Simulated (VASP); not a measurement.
# Mg2NCl (P1) in VASP: further runs

Runs on Mg2NCl. Level: PBE+D3(BJ). Tasks: single point.

Program: VASP 6.6.1. These are calculated values, not measurements. Logs are shortened: lines on timing, memory, paths and dates and some standing lists are left out, and cuts for length are marked.

## 1. The cell of the first run

The typed cell holds 16 atoms: a = 7.123 Å, b = 7.123 Å, c = 7.123 Å, α = 55.58°, β = 55.58°, γ = 55.58°.

## 2. Single point, PBE+D3(BJ)

File INCAR:

```
PREC = Accurate
ENCUT = 520
EDIFF = 1E-6
ISMEAR = -1
SIGMA = 0.05
LREAL = Auto
LASPH = True
NELM = 100
ALGO = Normal
ISIF = 2
LWAVE = False
LCHARG = True
GGA = PE
IVDW = 12
LELF = True
LVHAR = True
NBANDS = 46
```

File KPOINTS:

```
regular mesh
0
Gamma
  2 2 2
```

File POSCAR:

```
Mg2NCl
1.0
   -3.3213330000     -1.9175730000      6.0029770000
    3.3213330000     -1.9175730000      6.0029770000
    0.0000000000      3.8351450000      6.0029770000
Mg N Cl
8 4 4
Direct
    0.2346128648      0.2500584705      0.1949581219
    0.7409831090      0.7918662935      0.8010259397
    0.7089480852      0.7417060170      0.2279796823
    0.2857363717      0.2711940178      0.7703110776
    0.7516778116      0.2330908466      0.6855192673
    0.2853893373      0.7491489181      0.3046306270
    0.2343218232      0.7028385302      0.7261976771
    0.8378517288      0.2257179861      0.2593572261
    0.5248219308      0.4918231318      0.4891578083
    0.0140852298     -0.0186425937      0.5029434147
   -0.0124379916      0.5025359662     -0.0089700276
    0.5014767598      0.0190499751      0.0126587163
   -0.0062748352     -0.0027822616      0.0106729617
    0.4859632405      0.5112241824      0.0273209169
    0.4742467151      0.0060612004      0.5237938827
   -0.0194936674      0.5111366548      0.4604679402
```

Potentials or basis: VASP PAW PBE potentials, release 64 (Mg, N, Cl).

Run with:

```sh
> cat potpaw_PBE.64/Mg/POTCAR potpaw_PBE.64/N/POTCAR potpaw_PBE.64/Cl/POTCAR > POTCAR
> mpirun -np 1 vasp_std > vasp.out
```

OUTCAR:

```text
PREC = Accurate
   ENCUT = 520
   EDIFF = 1E-6
   ISMEAR = -1
   LREAL = Auto
   LASPH = True
   NELM = 100
   ISIF = 2
   GGA = PE
   IVDW = 12
 IVDW          = 12

 ion  position               nearest neighbor table
   1  0.235  0.250  0.195-  12 2.02  11 2.19  10 2.39  16 2.57  14 2.63   8 2.69   4 2.76  15 2.83
                             6 3.03   7 3.06   5 3.23   3 3.27   3 3.38   5 3.41   7 3.58
   2  0.741  0.792  0.801-  12 2.13  11 2.15  10 2.27  14 2.65  15 2.72   3 2.74   5 2.80   7 2.96
                             4 3.11  16 3.12   6 3.20   8 3.29   8 3.45   6 3.47   4 3.54
   3  0.709  0.742  0.228-  12 2.07   9 2.12  11 2.31  16 2.48  13 2.70   6 2.72   2 2.74  15 2.78
                             8 3.15   5 3.22   7 3.24   1 3.27   1 3.38   7 3.42   5 3.44
   4  0.286  0.271  0.770-  11 2.21  12 2.22   9 2.23  15 2.58   7 2.73   1 2.76  13 2.80   5 2.89
                            16 3.08   2 3.11   8 3.12   6 3.14   6 3.51   8 3.54   2 3.54
   5  0.752  0.233  0.686-   9 2.06  10 2.12  12 2.30  16 2.50   8 2.76   2 2.80  13 2.83   4 2.89
                            14 3.07   3 3.22   1 3.23   7 3.29   7 3.37   1 3.41   3 3.44
   6  0.285  0.749  0.305-   9 2.07  10 2.10  12 2.37  14 2.58   7 2.65   3 2.72  16 2.85  13 2.90
                             1 3.03   8 3.08   4 3.14   2 3.20   2 3.47   4 3.51   8 3.58
   7  0.234  0.703  0.726-  10 2.16  11 2.17   9 2.19   6 2.65   4 2.73  15 2.74  14 2.82  13 2.87
                             2 2.96   1 3.06   3 3.24   5 3.29   5 3.37   3 3.42   1 3.58
   8  0.838  0.226  0.259-  10 2.05  11 2.12   9 2.42  13 2.45   1 2.69   5 2.76  14 2.88  15 2.91
                             6 3.08   4 3.12   3 3.15   2 3.29   2 3.45   4 3.54   6 3.58
   9  0.525  0.492  0.489-   5 2.06   6 2.07   3 2.12   7 2.19   4 2.23   8 2.42
  10  0.014  0.981  0.503-   8 2.05   6 2.10   5 2.12   7 2.16   2 2.27   1 2.39
  11  0.988  0.503  0.991-   8 2.12   2 2.15   7 2.17   1 2.19   4 2.21   3 2.31
  12  0.501  0.019  0.013-   1 2.02   3 2.07   2 2.13   4 2.22   5 2.30   6 2.37
  13  0.994  0.997  0.011-   8 2.45   3 2.70   4 2.80   5 2.83   7 2.87   6 2.90
  14  0.486  0.511  0.027-   6 2.58   1 2.63   2 2.65   7 2.82   8 2.88   5 3.07
  15  0.474  0.006  0.524-   4 2.58   2 2.72   7 2.74   3 2.78   1 2.83   8 2.91
  16  0.981  0.511  0.460-   3 2.48   5 2.50   1 2.57   6 2.85   4 3.08   2 3.12

  LATTYP: Found a trigonal (rhomboedric) cell.
 ALAT       =     7.1234873461
 COS(alpha) =     0.5652199714

  Lattice vectors:

 A1 = (  -3.3213330000,  -1.9175730000,   6.0029770000)
 A2 = (   3.3213330000,  -1.9175730000,   6.0029770000)
 A3 = (   0.0000000000,   3.8351450000,   6.0029770000)

Analysis of symmetry for initial positions (statically):
=====================================================================
 Subroutine PRICEL returns:
 Original cell was already a primitive cell.

 Routine SETGRP: Setting up the symmetry group for a
 trigonal (rhombohedral) supercell.

 Subroutine GETGRP returns: Found  1 space group operations
 (whereof  1 operations were pure point group operations)
 out of a pool of 12 trial point group operations.

The static configuration has the point symmetry C_1 .

Analysis of symmetry for dynamics (positions and initial velocities):
=====================================================================
 Subroutine PRICEL returns:
 Original cell was already a primitive cell.

 Routine SETGRP: Setting up the symmetry group for a
 trigonal (rhombohedral) supercell.

 Subroutine GETGRP returns: Found  1 space group operations
 (whereof  1 operations were pure point group operations)
 out of a pool of 12 trial point group operations.

The dynamic configuration has the point symmetry C_1 .

 Subroutine INISYM returns: Found  1 space group operations
 (whereof  1 operations are pure point group operations),
 and found     1 'primitive' translations

----------------------------------------------------------------------------------------

                                     Primitive cell

  volume of cell :     229.3941

  direct lattice vectors                    reciprocal lattice vectors
    -3.321333000 -1.917573000  6.002977000    -0.150541966 -0.086915437  0.055528000
     3.321333000 -1.917573000  6.002977000     0.150541966 -0.086915437  0.055528000
     0.000000000  3.835145000  6.002977000     0.000000000  0.173830874  0.055528014

  length of vectors
     7.123487346  7.123487346  7.123487210     0.182484343  0.182484343  0.182484337

  position of ions in fractional coordinates (direct lattice)
     0.234612865  0.250058471  0.194958122
     0.740983109  0.791866294  0.801025940
     0.708948085  0.741706017  0.227979682
[... 42 lines left out ...]

  Cartesian coordinates                     Fractional coordinates (reciprocal lattice)
    -0.075270983 -0.043457719  0.027764000     0.500000000  0.000000000  0.000000000
     0.075270983 -0.043457719  0.027764000     0.000000000  0.500000000  0.000000000
     0.000000000  0.086915437  0.027764007    -0.000000000 -0.000000000  0.500000000

  Length of vectors
     0.091242172  0.091242172  0.091242168

  Shift w.r.t. Gamma in fractional coordinates (k-lattice)
     0.000000000  0.000000000  0.000000000

 Subroutine IBZKPT returns following result:
 ===========================================

 Found      8 irreducible k-points:

 Following reciprocal coordinates:
            Coordinates               Weight
  0.000000  0.000000  0.000000      1.000000
  0.500000  0.000000 -0.000000      1.000000
  0.000000  0.500000 -0.000000      1.000000
 -0.000000 -0.000000  0.500000      1.000000
  0.500000  0.500000 -0.000000      1.000000
  0.500000 -0.000000  0.500000      1.000000
 -0.000000  0.500000  0.500000      1.000000
  0.500000  0.500000  0.500000      1.000000
   k-points           NKPTS =      8   k-points in BZ     NKDIM =      8   number of bands    NBANDS=     46
   number of dos      NEDOS =    301   number of ions     NIONS =     16
   total plane-waves  NPLWV = 157464
   dimension x,y,z NGX =    54 NGY =   54 NGZ =   54
   dimension x,y,z NGXF=   108 NGYF=  108 NGZF=  108
   ions per type =               8   4   4
   NGX,Y,Z   is equivalent  to a cutoff of  12.60, 12.60, 12.60 a.u.
   NGXF,Y,Z  is equivalent  to a cutoff of  25.20, 25.20, 25.20 a.u.
 SYSTEM =  unknown system
   PREC   = accura    normal or accurate (medium, high low for compatibility)
   ISTART =      0    job   : 0-new  1-cont  2-samecut
   ICHARG =      2    charge: 1-file 2-atom 10-const
   ISPIN  =      1    spin polarized calculation?
   LNONCOLLINEAR =      F non collinear calculations
   LSORBIT =      F    spin-orbit coupling
   LASPH  =      T    aspherical Exc in radial PAW
   ENCUT  =  520.0 eV  38.22 Ry    6.18 a.u.  13.24 13.24 13.24*2*pi/ulx,y,z
   NELM   =    100;   NELMIN=  2; NELMDL= -5     # of ELM steps
   EDIFF  = 0.1E-05   stopping-criterion for ELM
   LREAL  =      T    real-space projection
   EDIFFG = 0.1E-04   stopping-criterion for IOM
   NSW    =      0    number of steps for IOM
   IBRION =     -1    ionic relax: 0-MD 1-quasi-New 2-CG
   NFREE  =      0    steps in history (QN), initial steepest desc. (CG)
   ISIF   =      2    stress and relaxation
   ISYM   =      2    0-nonsym 1-usesym 2-fastsym
   POTIM  = 0.5000    time-step for ionic-motion
   TEBEG  =    0.0;   TEEND  =   0.0 temperature during run
   PSTRESS=    0.0 pullay stress
   NELECT =      64.0000    total number of electrons
   NUPDOWN=      -1.0000    fix difference up-down
   EMIN   =  10.00;   EMAX   =-10.00  energy-range for DOS
   EFERMI =   0.00;   METHOD = LEGACY
   ISMEAR =    -1;   SIGMA  =   0.05  broadening in eV -4-tet -1-fermi 0-gaus
   EFERMI_NEDOS =   21; number of points for ismear=-14 and -15
   IALGO  =     38    algorithm
   IMIX   =      4    mixing-type and parameters
     AMIX     =   0.40;   BMIX     =  1.00
     AMIX_MAG =   1.60;   BMIX_MAG =  1.00
  volume/ion in A,a.u.               =      14.34        96.75
  Fermi-wavevector in a.u.,A,eV,Ry     =   1.069730  2.021496 15.569444  1.144322
  Thomas-Fermi vector in A             =   2.205418
   LORBIT       =      0    0 simple, 1 ext, 2 COOP (PROOUT), +10 PAW based schemes
   GGA     = PE    functional components
   LHFCALC =     F    Hartree Fock is set to
   AEXX    =    0.0000 exact exchange contribution
   IVDW    =    12    specifies the selected vdW correction
   LEPSILON=     F    determine dielectric tensor
   LRPA    =     F    only Hartree local field effects (RPA)
 non-spin polarized calculation
  energy-cutoff  :      520.00
  volume of cell :      229.39
 maximum number of plane-waves:      6232
 NGX is ok and might be reduce to    54
   NGX = 27   NGY = 27   NGZ = 27

 number of electron      64.0000000 magnetization

 Free energy of the ion-electron system (eV)
  ---------------------------------------------------
  ext. energy  EPLUGINS =         0.00000000
  ---------------------------------------------------
  free energy    TOTEN  =       -69.80113876 eV

  energy without entropy =      -69.80113875  energy(sigma->0) =      -69.80113875

 E-fermi :   5.2900     XC(G=0):  -9.9056

 val. band max:        4.3518982516   @ k =   0.0000   0.0000   0.0000
 cond. band min:       6.2045849891   @ k =   0.0000   0.0000   0.0000
 fundamental gap:      1.8526867375
 Fermi energy:         5.2900205060

 k-point     1 :       0.0000    0.0000    0.0000
  band No.  band energies     occupation
      1     -12.6435      2.00000
      2     -11.8116      2.00000
      3     -11.7347      2.00000
      4     -11.6972      2.00000
      5      -8.5494      2.00000
      6      -7.6752      2.00000
[... 365 lines left out ...]
     43      10.3309      0.00000
     44      10.6788      0.00000
 [bands above 44 left out]

------------------------ aborting loop because EDIFF is reached ----------------------------------------

 Edisp (eV)   -4.64256

 E8    (eV) :    -1.8139

  FORCE on cell =-STRESS in cart. coord.  units (eV):
  Direction    XX          YY          ZZ          XY          YZ          ZX
  --------------------------------------------------------------------------------------
  -------------------------------------------------------------------------------------
  Total      -3.70819    -1.68921    -1.87681     0.22476     2.33358    -1.32024
  in kB     -25.89941   -11.79811   -13.10834     1.56984    16.29861    -9.22105
  external pressure =      -16.94 kB  Pullay stress =        0.00 kB

 VOLUME and BASIS-vectors are now :
 -----------------------------------------------------------------------------
  energy-cutoff  :      520.00
  volume of cell :      229.39
      direct lattice vectors                 reciprocal lattice vectors
    -3.321333000 -1.917573000  6.002977000    -0.150541966 -0.086915437  0.055528000
     3.321333000 -1.917573000  6.002977000     0.150541966 -0.086915437  0.055528000
     0.000000000  3.835145000  6.002977000     0.000000000  0.173830874  0.055528014

 POSITION                                       TOTAL-FORCE (eV/Angst)
 -----------------------------------------------------------------------------------
      0.05130     -0.18170      4.07980        -0.058257      0.680590     -0.113210
      0.16900      0.13270     14.01020        -0.824919     -0.447914      0.467723
      0.10880     -1.90740     10.07680        -0.704124     -0.136097     -0.433021
     -0.04830      1.88630      7.96740        -0.035945      0.000334      0.524248
     -1.72240      0.74070     10.02670        -0.121573      0.846043     -0.159554
      1.54030     -0.81550      8.03900         0.415849     -0.721281      0.041646
[... 8 lines left out ...]
     -1.55500      1.08780      6.02760        -0.197660     -0.084607      0.184754
     -1.55893     -1.09437     11.71848        -0.270863      0.618537      0.788645
 -----------------------------------------------------------------------------------
    total drift:                                0.002980     -0.000001     -0.000226

  FREE ENERGIE OF THE ION-ELECTRON SYSTEM (eV)
  ---------------------------------------------------
  free  energy   TOTEN  =       -74.4436967268 eV

  energy  without entropy=      -74.4436967212  energy(sigma->0) =      -74.44369672
```

Run time: 2.2 min. Hardware: 1 thread of Intel Xeon 6975P-C (Granite Rapids), shared host; peak memory 0.4 GiB.

Results:

```
Free energy                : -74.4437 eV
Pressure                   : -1.7 GPa
Largest force              : 1.637 eV/Å
Band gap on the k mesh     : 1.85 eV
Dispersion energy per atom : -0.290 eV
```

Forces on the atoms (eV/Å):
```
Mg  -0.058  0.681 -0.113
Mg  -0.825 -0.448  0.468
Mg  -0.704 -0.136 -0.433
Mg  -0.036  0.000  0.524
Mg  -0.122  0.846 -0.160
Mg   0.416 -0.721  0.042
Mg   0.572  0.051 -0.163
Mg   1.623  0.071  0.204
N    0.564  0.868 -0.322
N    0.104  0.102 -0.018
N   -0.795 -0.407  0.343
N   -0.272 -0.640 -1.045
Cl   0.201 -0.369 -0.091
Cl  -0.200 -0.431 -0.209
Cl  -0.198 -0.085  0.185
Cl  -0.271  0.619  0.789
```

Stress tensor (GPa, compression positive):
```
-2.59  0.16 -0.92
 0.16 -1.18  1.63
-0.92  1.63 -1.31
```

Levels at points of the mesh, in eV from the valence-band top:
```csv
k point,band 29,band 30,band 31,band 32,band 33,band 34,band 35,band 36
"(0.00, 0.00, 0.00)",-0.84,-0.77,-0.29,0.00,1.85,2.91,3.07,3.08
"(0.50, 0.00, 0.00)",-1.17,-1.10,-0.55,-0.46,3.50,3.73,3.96,4.16
"(0.00, 0.50, 0.00)",-1.24,-1.15,-0.47,-0.37,3.44,3.64,4.05,4.08
"(0.00, 0.00, 0.50)",-1.19,-1.12,-0.64,-0.60,3.54,3.72,3.96,4.06
"(0.50, 0.50, 0.00)",-1.21,-1.17,-0.66,-0.62,4.04,4.33,4.62,4.94
"(0.50, 0.00, 0.50)",-1.25,-1.14,-0.49,-0.41,4.13,4.25,4.66,4.91
"(0.00, 0.50, 0.50)",-1.26,-1.16,-0.58,-0.49,4.03,4.25,4.64,4.91
"(0.50, 0.50, 0.50)",-0.91,-0.83,-0.30,-0.03,3.90,4.05,4.16,4.24
```

Caveat: the k points lie up to 0.57 Å⁻¹ apart; forces of over 1 eV/Å act on the atoms, so gaps and moduli don't describe the material at rest.

## 3. Single point, PBE+D3(BJ)

File INCAR:

```
  PREC = Accurate
  ENCUT = 520
  EDIFF = 1E-6
  ISMEAR = -1
  SIGMA = 0.05
  LREAL = Auto
  LASPH = T
  NELM = 80
  ALGO = Normal
  ISIF = 2
  LWAVE = F
  LCHARG = F
  GGA = PE
  IVDW = 12
  NBANDS = 46
```

KPOINTS is that of step 2.

File POSCAR:

```
Mg2NCl
1.0
   -3.3213330000     -1.9175730000      6.0029770000
    3.3213330000     -1.9175730000      6.0029770000
    0.0000000000      3.8351450000      6.0029770000
Mg N Cl
8 4 4
Direct
    0.2254484911      0.1939250034      0.2425147654
    0.8229858614      0.7447040390      0.7378495012
    0.7572462971      0.7065437629      0.2060480886
    0.2790370381      0.2680474746      0.7985811463
    0.7211461300      0.2136992705      0.7352093074
    0.2823046818      0.7948398597      0.2404350527
    0.2527662506      0.7257389998      0.7035601649
    0.7481146398      0.2934779021      0.2890972142
    0.5043057380      0.5080692872      0.4982088068
   -0.0010224470     -0.0009321218      0.4901123612
    0.0085579386      0.5027872134     -0.0132089772
    0.5074839788     -0.0036361046      0.0158442718
   -0.0329382274      0.0248397792     -0.0007638213
    0.5022778909      0.5062521989      0.0030846474
    0.4845980272      0.0075907533      0.5114299241
   -0.0226035251      0.4992953631      0.5218293957
```

Potentials or basis: VASP PAW PBE potentials, release 64 (Mg, N, Cl).

Run with:

```sh
> cat potpaw_PBE.64/Mg/POTCAR potpaw_PBE.64/N/POTCAR potpaw_PBE.64/Cl/POTCAR > POTCAR
> mpirun -np 1 vasp_std > vasp.out
```

Run time: 2 min. Hardware: 1 thread of Intel Xeon 6975P-C (Granite Rapids), shared host; peak memory 0.41 GiB.

Results (log left out):

* Free energy: -74.6707 eV
* Pressure: -2.1 GPa
* Largest force: 1.682 eV/Å
* Band gap on the k mesh: 1.90 eV
* Dispersion energy per atom: -0.290 eV

Forces on the atoms (eV/Å):
```
Mg   0.651 -0.614  0.271
Mg   0.918  0.556  1.295
Mg   0.921  0.140 -0.328
Mg  -0.045 -0.691  0.132
Mg  -0.217 -0.251 -0.531
Mg  -0.587  0.849  0.572
Mg   0.418  0.471 -0.780
Mg  -0.845 -0.357  0.146
N   -0.388  0.176 -0.258
N   -0.033  0.171 -0.025
N   -0.468  0.418  0.196
N    0.217 -0.570 -0.622
Cl  -0.768  0.193  0.236
Cl   0.542  0.286  0.014
Cl   0.124  0.042  0.142
Cl  -0.441 -0.820 -0.464
```

Stress tensor (GPa, compression positive):
```
-1.60  0.37  2.12
 0.37 -2.12 -0.25
 2.12 -0.25 -2.66
```

Levels at points of the mesh, in eV from the valence-band top:
| k point | band 28 | band 29 | band 30 | band 31 | band 32 | band 33 | band 34 | band 35 | band 36 | band 37 |
| --- | --- | --- | --- | --- | --- | --- | --- | --- | --- | --- |
| (0.00, 0.00, 0.00) | -0.82 | -0.74 | -0.68 | -0.09 | 0.00 | 1.90 | 2.88 | 2.91 | 2.91 | 3.70 |
| (0.50, 0.00, 0.00) | -1.27 | -1.17 | -1.06 | -0.43 | -0.37 | 3.67 | 3.81 | 3.95 | 4.02 | 4.51 |
| (0.00, 0.50, 0.00) | -1.27 | -1.17 | -1.12 | -0.49 | -0.45 | 3.64 | 3.76 | 3.90 | 3.98 | 4.53 |
| (0.00, 0.00, 0.50) | -1.23 | -1.17 | -1.13 | -0.43 | -0.40 | 3.65 | 3.72 | 3.98 | 4.02 | 4.52 |
| (0.50, 0.50, 0.00) | -1.63 | -1.22 | -1.14 | -0.46 | -0.42 | 4.13 | 4.31 | 4.72 | 4.89 | 5.32 |
| (0.50, 0.00, 0.50) | -1.65 | -1.22 | -1.14 | -0.52 | -0.48 | 4.30 | 4.32 | 4.83 | 4.86 | 5.42 |
| (0.00, 0.50, 0.50) | -1.55 | -1.23 | -1.14 | -0.46 | -0.40 | 4.06 | 4.30 | 4.74 | 4.82 | 5.29 |
| (0.50, 0.50, 0.50) | -0.88 | -0.82 | -0.75 | -0.12 | -0.02 | 3.84 | 3.99 | 4.06 | 4.26 | 4.42 |

Caveat: the k points lie up to 0.57 Å⁻¹ apart; forces of over 1 eV/Å act on the atoms, so gaps and moduli don't describe the material at rest.

[end of part 1 of 2]
